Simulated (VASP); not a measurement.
# Zn2SnSbAs4 (P1) in VASP: single point with PBE

Aim: the single point of Zn2SnSbAs4 with PBE.

Everything below comes from runs of VASP 6.6.1. Logs are shortened: lines on timing, memory, paths and dates and some standing lists are left out, and cuts for length are marked.

### 1 The cell of the first run

The typed cell holds 8 atoms: a = 5.958 Å, b = 5.710 Å, c = 7.067 Å, α = 66.51°, β = 64.46°, γ = 91.19°.

### 2 Single point, PBE

INCAR reads:

```
PREC = Accurate
ENCUT = 400
EDIFF = 1E-6
ISMEAR = -1
SIGMA = 0.1
LREAL = False
LASPH = True
NELM = 120
ALGO = Normal
ISIF = 2
LWAVE = False
LCHARG = False
GGA = PE
NBANDS = 42
GGA_COMPAT = False
```

KPOINTS reads:

```
Automatic mesh
0
Gamma
  3 3 3
```

POSCAR reads:

```
Zn2SnSbAs4
1.0
   -0.0608510000      5.9578190000     -0.0649900000
    5.7101480000     -0.0608510000     -0.0120750000
    2.8367230000      3.0134750000     -5.7280030000
Sb Sn As Zn
1 1 4 2
Direct
    0.5051449095      0.5126882898      0.9919497111
    0.2138216652      0.7482176300      0.5432535566
    0.3838955083      0.3632575510      0.7403853133
    0.6303186806      0.1213397607      0.2644637950
    0.8515018084      0.9068818893      0.7296669186
    0.1153903488      0.6427935864      0.2172010121
   -0.0030512025      0.0091265543      0.9941416048
    0.7451336449      0.2243409589      0.5181323835
```

Potentials or basis: VASP PAW PBE potentials, release 64 (Sb, Sn_d, As, Zn).

On the command line:

```sh
> cat potpaw_PBE.64/Sb/POTCAR potpaw_PBE.64/Sn_d/POTCAR potpaw_PBE.64/As/POTCAR potpaw_PBE.64/Zn/POTCAR > POTCAR
> mpirun -np 1 vasp_std > vasp.out
```

OUTCAR:

```text
PREC = Accurate
   ENCUT = 400
   EDIFF = 1E-6
   ISMEAR = -1
   LREAL = False
   LASPH = True
   NELM = 120
   ISIF = 2
   GGA = PE

 ion  position               nearest neighbor table
   1  0.505  0.513  0.992-   5 2.44   6 2.51   3 2.59   4 2.67
   2  0.214  0.748  0.543-   5 2.41   3 2.58   4 2.61   6 2.88
   3  0.384  0.363  0.740-   8 2.42   7 2.44   2 2.58   1 2.59
   4  0.630  0.121  0.264-   8 2.43   7 2.50   2 2.61   1 2.67
   5  0.852  0.907  0.730-   8 2.15   2 2.41   1 2.44   7 2.61
   6  0.115  0.643  0.217-   7 2.40   1 2.51   8 2.60   2 2.88
   7  0.997  0.009  0.994-   6 2.40   3 2.44   4 2.50   5 2.61
   8  0.745  0.224  0.518-   5 2.15   3 2.42   4 2.43   6 2.60

  LATTYP: Found a triclinic cell.
 ALAT       =     5.7104849909
 B/A-ratio  =     1.8755905406
 C/A-ratio  =     1.2152402620
 COS(alpha) =     0.0015573481
 COS(beta)  =     0.3991192429
 COS(gamma) =     0.7961361113

  Lattice vectors:

 A1 = (   5.7101480000,  -0.0608510000,  -0.0120750000)
 A2 = (   8.5468710000,   2.9526240000,  -5.7400780000)
 A3 = (   2.8125740000,   2.8834930000,   5.6509380000)

Analysis of symmetry for initial positions (statically):
=====================================================================
 Subroutine PRICEL returns:
 Original cell was already a primitive cell.

 Routine SETGRP: Setting up the symmetry group for a
 triclinic supercell.

 Subroutine GETGRP returns: Found  1 space group operations
 (whereof  1 operations were pure point group operations)
 out of a pool of  2 trial point group operations.

The static configuration has the point symmetry C_1 .

Analysis of symmetry for dynamics (positions and initial velocities):
=====================================================================
 Subroutine PRICEL returns:
 Original cell was already a primitive cell.

 Routine SETGRP: Setting up the symmetry group for a
 triclinic supercell.

 Subroutine GETGRP returns: Found  1 space group operations
 (whereof  1 operations were pure point group operations)
 out of a pool of  2 trial point group operations.

The dynamic configuration has the point symmetry C_1 .

 Subroutine INISYM returns: Found  1 space group operations
 (whereof  1 operations are pure point group operations),
 and found     1 'primitive' translations

----------------------------------------------------------------------------------------

                                     Primitive cell

  volume of cell :     193.5098

  direct lattice vectors                    reciprocal lattice vectors
    -0.060851000  5.957819000 -0.064990000     0.001989266  0.168846704  0.089814603
     5.710148000 -0.060851000 -0.012075000     0.175342850  0.002753935  0.088285221
     2.836723000  3.013475000 -5.728003000    -0.000392204 -0.001921542 -0.175786063

  length of vectors
     5.958484185  5.710484991  7.066685738     0.191258541  0.196333847  0.175797002

  position of ions in fractional coordinates (direct lattice)
     0.505144909  0.512688290  0.991949711
     0.213821665  0.748217630  0.543253557
     0.383895508  0.363257551  0.740385313
     0.630318681  0.121339761  0.264463795
     0.851501808  0.906881889  0.729666919
     0.115390349  0.642793586  0.217201012
     0.996948798  0.009126554  0.994141605
     0.745133645  0.224340959  0.518132384

  ion indices of the primitive-cell ions
   primitive index   ion index
                 1           1
                 2           2
                 3           3
                 4           4
                 5           5
                 6           6
                 7           7
                 8           8

----------------------------------------------------------------------------------------

 KPOINTS: Automatic mesh

Automatic generation of k-mesh.
 Grid dimensions read from file:
 generate k-points for:    3    3    3

 Generating k-lattice:

  Cartesian coordinates                     Fractional coordinates (reciprocal lattice)
     0.000663089  0.056282235  0.029938201     0.333333333 -0.000000000  0.000000000
     0.058447617  0.000917978  0.029428407    -0.000000000  0.333333333 -0.000000000
    -0.000130735 -0.000640514 -0.058595354    -0.000000000  0.000000000  0.333333333

  Length of vectors
     0.063752847  0.065444616  0.058599001

  Shift w.r.t. Gamma in fractional coordinates (k-lattice)
     0.000000000  0.000000000  0.000000000

 Subroutine IBZKPT returns following result:
 ===========================================

 Found     14 irreducible k-points:

 Following reciprocal coordinates:
            Coordinates               Weight
  0.000000  0.000000  0.000000      1.000000
  0.333333 -0.000000  0.000000      2.000000
  0.000000  0.333333 -0.000000      2.000000
  0.333333  0.333333 -0.000000      2.000000
 -0.333333  0.333333 -0.000000      2.000000
 -0.000000 -0.000000  0.333333      2.000000
  0.333333 -0.000000  0.333333      2.000000
 -0.333333  0.000000  0.333333      2.000000
 -0.000000  0.333333  0.333333      2.000000
  0.333333  0.333333  0.333333      2.000000
 -0.333333  0.333333  0.333333      2.000000
 -0.000000 -0.333333  0.333333      2.000000
  0.333333 -0.333333  0.333333      2.000000
 -0.333333 -0.333333  0.333333      2.000000
   k-points           NKPTS =     14   k-points in BZ     NKDIM =     14   number of bands    NBANDS=     42
   number of dos      NEDOS =    301   number of ions     NIONS =      8
   total plane-waves  NPLWV =  76800
   dimension x,y,z NGX =    40 NGY =   40 NGZ =   48
   dimension x,y,z NGXF=    80 NGYF=   80 NGZF=   96
   ions per type =               1   1   4   2
   NGX,Y,Z   is equivalent  to a cutoff of  11.16, 11.64, 11.29 a.u.
   NGXF,Y,Z  is equivalent  to a cutoff of  22.32, 23.29, 22.58 a.u.
 SYSTEM =  unknown system
   PREC   = accura    normal or accurate (medium, high low for compatibility)
   ISTART =      0    job   : 0-new  1-cont  2-samecut
   ICHARG =      2    charge: 1-file 2-atom 10-const
   ISPIN  =      1    spin polarized calculation?
   LNONCOLLINEAR =      F non collinear calculations
   LSORBIT =      F    spin-orbit coupling
   LASPH  =      T    aspherical Exc in radial PAW
   ENCUT  =  400.0 eV  29.40 Ry    5.42 a.u.   9.72  9.31 11.52*2*pi/ulx,y,z
   NELM   =    120;   NELMIN=  2; NELMDL= -5     # of ELM steps
   EDIFF  = 0.1E-05   stopping-criterion for ELM
   LREAL  =      F    real-space projection
   EDIFFG = 0.1E-04   stopping-criterion for IOM
   NSW    =      0    number of steps for IOM
   IBRION =     -1    ionic relax: 0-MD 1-quasi-New 2-CG
   NFREE  =      0    steps in history (QN), initial steepest desc. (CG)
   ISIF   =      2    stress and relaxation
   ISYM   =      2    0-nonsym 1-usesym 2-fastsym
   POTIM  = 0.5000    time-step for ionic-motion
   TEBEG  =    0.0;   TEEND  =   0.0 temperature during run
   PSTRESS=    0.0 pullay stress
   NELECT =      63.0000    total number of electrons
   NUPDOWN=      -1.0000    fix difference up-down
   EMIN   =  10.00;   EMAX   =-10.00  energy-range for DOS
   EFERMI =   0.00;   METHOD = LEGACY
   ISMEAR =    -1;   SIGMA  =   0.10  broadening in eV -4-tet -1-fermi 0-gaus
   EFERMI_NEDOS =   21; number of points for ismear=-14 and -15
   IALGO  =     38    algorithm
   IMIX   =      4    mixing-type and parameters
     AMIX     =   0.40;   BMIX     =  1.00
     AMIX_MAG =   1.60;   BMIX_MAG =  1.00
  volume/ion in A,a.u.               =      24.19       163.23
  Fermi-wavevector in a.u.,A,eV,Ry     =   1.126213  2.128235 17.257040  1.268357
  Thomas-Fermi vector in A             =   2.262894
   LORBIT       =      0    0 simple, 1 ext, 2 COOP (PROOUT), +10 PAW based schemes
   GGA     = PE    functional components
   LHFCALC =     F    Hartree Fock is set to
   AEXX    =    0.0000 exact exchange contribution
   IVDW    =     0    specifies the selected vdW correction
   LEPSILON=     F    determine dielectric tensor
   LRPA    =     F    only Hartree local field effects (RPA)
 non-spin polarized calculation
  energy-cutoff  :      400.00
  volume of cell :      193.51
 maximum number of plane-waves:      3555
   NGX = 19   NGY = 19   NGZ = 23

 number of electron      62.9999995 magnetization

 Free energy of the ion-electron system (eV)
  ---------------------------------------------------
  ext. energy  EPLUGINS =         0.00000000
  ---------------------------------------------------
  free energy    TOTEN  =       -27.77243601 eV

  energy without entropy =      -27.69802110  energy(sigma->0) =      -27.73522856

 E-fermi :   5.0633     XC(G=0):  -9.4733

 val. band max:        4.9053992854   @ k =  -0.0000  -0.0000   0.3333
 cond. band min:       5.0781118554   @ k =  -0.0000  -0.3333   0.3333
 fundamental gap:      0.1727125701
 Fermi energy:         5.0633095098

 k-point     1 :       0.0000    0.0000    0.0000
  band No.  band energies     occupation
      1     -17.3898      2.00000
      2     -17.3354      2.00000
      3     -17.3178      2.00000
      4     -17.2920      2.00000
      5     -17.2782      2.00000
      6      -9.0785      2.00000
[... 34 lines left out ...]
     41       9.2138      0.00000
     42       9.7202      0.00000

 k-point     2 :       0.3333   -0.0000    0.0000
  band No.  band energies     occupation
      1     -17.3899      2.00000
      2     -17.3355      2.00000
      3     -17.3178      2.00000
      4     -17.2919      2.00000
      5     -17.2779      2.00000
      6      -8.7313      2.00000
[... 34 lines left out ...]
     41       9.4622      0.00000
     42       9.5652      0.00000

 k-point     3 :       0.0000    0.3333   -0.0000
  band No.  band energies     occupation
      1     -17.3899      2.00000
      2     -17.3355      2.00000
      3     -17.3178      2.00000
      4     -17.2917      2.00000
      5     -17.2781      2.00000
      6      -8.7502      2.00000
[... 34 lines left out ...]
     41       9.6251      0.00000
     42       9.8934      0.00000

 k-point     4 :       0.3333    0.3333   -0.0000
  band No.  band energies     occupation
      1     -17.3901      2.00000
      2     -17.3356      2.00000
      3     -17.3179      2.00000
      4     -17.2917      2.00000
      5     -17.2779      2.00000
      6      -8.4591      2.00000
[... 394 lines left out ...]
     41       9.2450      0.00000
     42       9.7259      0.00000

 k-point    13 :       0.3333   -0.3333    0.3333
  band No.  band energies     occupation
      1     -17.3901      2.00000
      2     -17.3356      2.00000
      3     -17.3178      2.00000
      4     -17.2917      2.00000
      5     -17.2779      2.00000
      6      -8.5220      2.00000
[... 34 lines left out ...]
     41       9.4478      0.00000
     42       9.5028      0.00000

 k-point    14 :      -0.3333   -0.3333    0.3333
  band No.  band energies     occupation
      1     -17.3900      2.00000
      2     -17.3356      2.00000
      3     -17.3179      2.00000
      4     -17.2916      2.00000
      5     -17.2779      2.00000
      6      -8.5515      2.00000
[... 34 lines left out ...]
     41       9.4882      0.00000
     42       9.8485      0.00000

------------------------ aborting loop because EDIFF is reached ----------------------------------------

  FORCE on cell =-STRESS in cart. coord.  units (eV):
  Direction    XX          YY          ZZ          XY          YZ          ZX
  --------------------------------------------------------------------------------------
  -------------------------------------------------------------------------------------
  Total       12.1911667     11.1371668      9.8755553     -4.5527791      1.1090992      2.8789912
  in kB      100.9375811     92.2109183     81.7653214    -37.6950399      9.1828614     23.8368008
  external PRESSURE =      91.6379403 kB  Pullay stress =       0.0000000 kB

 VOLUME and BASIS-vectors are now :
 -----------------------------------------------------------------------------
  energy-cutoff  :      400.00
  volume of cell :      193.51
      direct lattice vectors                 reciprocal lattice vectors
    -0.060851000  5.957819000 -0.064990000     0.001989266  0.168846704  0.089814603
     5.710148000 -0.060851000 -0.012075000     0.175342850  0.002753935  0.088285221
     2.836723000  3.013475000 -5.728003000    -0.000392204 -0.001921542 -0.175786063

 POSITION                                       TOTAL-FORCE (eV/Angst)
 -----------------------------------------------------------------------------------
      5.71067      5.96758     -5.72091        -1.444151     -0.451909     -1.306011
      5.80048      2.86546     -3.13469        -1.712557      0.844009      2.164713
      4.15116      4.49621     -4.27026        -0.465908     -0.293363     -0.004559
      1.40472      4.54490     -1.55728        -0.213769      0.379205      0.293585
      7.19648      7.21674     -4.24582         1.465481      1.839538     -1.778255
      4.27956      1.30289     -1.25939         0.441003     -0.487227     -1.704356
      2.81155      8.93491     -5.75935         0.065101     -0.484486      0.050518
      2.70548      5.98710     -3.01900         1.864799     -1.345767      2.284365
 -----------------------------------------------------------------------------------
    total drift:                               -0.000768      0.002367     -0.000663

  FREE ENERGIE OF THE ION-ELECTRON SYSTEM (eV)
  ---------------------------------------------------
  free  energy   TOTEN  =       -27.7724360100 eV

  energy  without entropy=      -27.6980211017  energy(sigma->0) =      -27.73522856
```

It took 1.8 min on 1 thread of Intel Xeon 8481C, shared host; peak memory 0.31 GiB.

What came out:

- Free energy: -27.7724 eV
- Pressure: 9.2 GPa
- Largest force: 3.241 eV/Å
- Band gap on the k mesh: zero (an odd number of electrons rules out a gap without spin polarisation)

Forces on the atoms (eV/Å):
```
Sb  -1.444 -0.452 -1.306
Sn  -1.713  0.844  2.165
As  -0.466 -0.293 -0.005
As  -0.214  0.379  0.294
As   1.465  1.840 -1.778
As   0.441 -0.487 -1.704
Zn   0.065 -0.484  0.051
Zn   1.865 -1.346  2.284
```

Stress tensor (GPa, compression positive):
```
10.09 -3.77  2.38
-3.77  9.22  0.92
 2.38  0.92  8.18
```

Levels at points of the mesh, in eV from the Fermi level:
| k point | band 28 | band 29 | band 30 | band 31 | band 32 | band 33 | band 34 | band 35 |
| --- | --- | --- | --- | --- | --- | --- | --- | --- |
| (0.00, 0.00, 0.00) | -3.29 | -1.42 | -1.00 | -0.75 | -0.52 | -0.32 | 0.60 | 1.70 |

Caveat: the k points lie up to 0.41 Å⁻¹ apart, too coarse for converged energies and pressures of a metal; spin-orbit coupling is left out, which moves the levels of the heavy elements; an odd number of electrons without spin polarisation forces a metal; a magnetic or distorted state may lie lower.

The gap in the log of VASP goes by the Fermi energy; the results here count the filled bands.